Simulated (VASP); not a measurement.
A run of VASP 6.6.1 is set up as follows.

INCAR

```
SYSTEM = W
  ALGO = Normal
  EDIFF = 1E-6
  ENCUT = 500
  GGA = PE
  GGA_COMPAT = .FALSE.
  ISIF = 2
  ISMEAR = 0
  LASPH = .TRUE.
  LCHARG = .FALSE.
  LREAL = .FALSE.
  LWAVE = .FALSE.
  NBANDS = 13
  NELM = 120
  PREC = Accurate
  SIGMA = 0.3
```

KPOINTS

```
k-points
0
G
  18 18 18
  0 0 0
```

File POSCAR:

```
W
1.0
   -1.5594826293      1.5594826293      1.5594826293
    1.5594826293     -1.5594826293      1.5594826293
    1.5594826293      1.5594826293     -1.5594826293
W
1
Direct
    0.0000000000      0.0000000000      0.0000000000
```

Potentials or basis: VASP PAW PBE potentials, release 64 (W_sv).

Launch:

```console
$ cat potpaw_PBE.64/W_sv/POTCAR > POTCAR
$ mpirun -np 1 vasp_std > vasp.out
```

Q: What does it give for the band gap on the k mesh?

A: Zero (bands 7 and 8 overlap by 6.80 eV).

Q: Estimate the pressure.

A: 22.1 GPa.

Caveat: the cell stands under pressure; so wide a smearing shifts energies and pressures; spin-orbit coupling is left out, which moves the levels of the heavy elements.

The PBE single point behind this took 20 s of wall time on one MPI rank of Intel Xeon (Emerald Rapids). The host was shared with other jobs.
